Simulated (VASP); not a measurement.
# TePb: single point with PBE

The system is TePb.

```
Pb Te
1.0
     5.58574    0.00000    0.00000
    -2.79287    4.83739    0.00000
     0.00000    0.00000   13.40829
Pb Te
4 4
Direct
  0.00000 0.00000 0.97434
  0.33333 0.66667 0.22957
  0.00000 0.00000 0.47434
  0.66667 0.33333 0.72957
  0.00000 0.00000 0.20991
  0.33333 0.66667 0.46118
  0.00000 0.00000 0.70991
  0.66667 0.33333 0.96118
```

```
Program                : VASP 6.6.1
Task                   : single point
Functional             : PBE
Potentials or basis    : VASP PAW PBE potentials, release 64 (Pb_d, Te)
Cutoff                 : 500 eV
k mesh                 : 6 × 6 × 2
Occupations            : gaussian, width 0.01 eV
Spin                   : no spin polarisation
Dipole correction      : no
Further INCAR settings : ALGO = Normal; EDIFF = 1e-06; NBANDS = 50
```

```yaml
Pressure: -0.8 GPa
Largest_force: 0.101 eV/Å
Band_gap_on_the_k_mesh: 1.23 eV (least direct gap 1.33 eV)
```

Forces in eV/Å, atoms in the order of the input:
```
Pb   0.000  0.000  0.043
Pb   0.000  0.000  0.101
Pb   0.000  0.000  0.043
Pb   0.000  0.000  0.101
Te   0.000  0.000 -0.043
Te   0.000  0.000 -0.101
Te   0.000  0.000 -0.043
Te   0.000  0.000 -0.101
```

Levels at points of the mesh, in eV from the valence-band top:
| k point | band 37 | band 38 | band 39 | band 40 | band 41 | band 42 | band 43 | band 44 |
| --- | --- | --- | --- | --- | --- | --- | --- | --- |
| (0.00, 0.00, 0.00) | -1.26 | -1.26 | -0.92 | -0.85 | 1.62 | 1.62 | 1.66 | 1.66 |
| (0.50, 0.00, 0.00) | -1.14 | -0.91 | -0.72 | -0.36 | 1.23 | 2.02 | 2.31 | 2.83 |
| (0.00, 0.00, 0.50) | -1.43 | -1.43 | -0.64 | -0.64 | 1.68 | 1.68 | 1.68 | 1.68 |
| (0.50, 0.00, 0.50) | -1.29 | -1.29 | -0.42 | -0.42 | 2.11 | 2.11 | 2.60 | 2.60 |

Wall time 6.2 min on 1 thread of Oxide Virtual Turin-like Processor, on a shared host, peak memory 0.5 GiB.

Caveat: spin-orbit coupling is left out, which moves the levels of the heavy elements. A k mesh can miss the band edges.
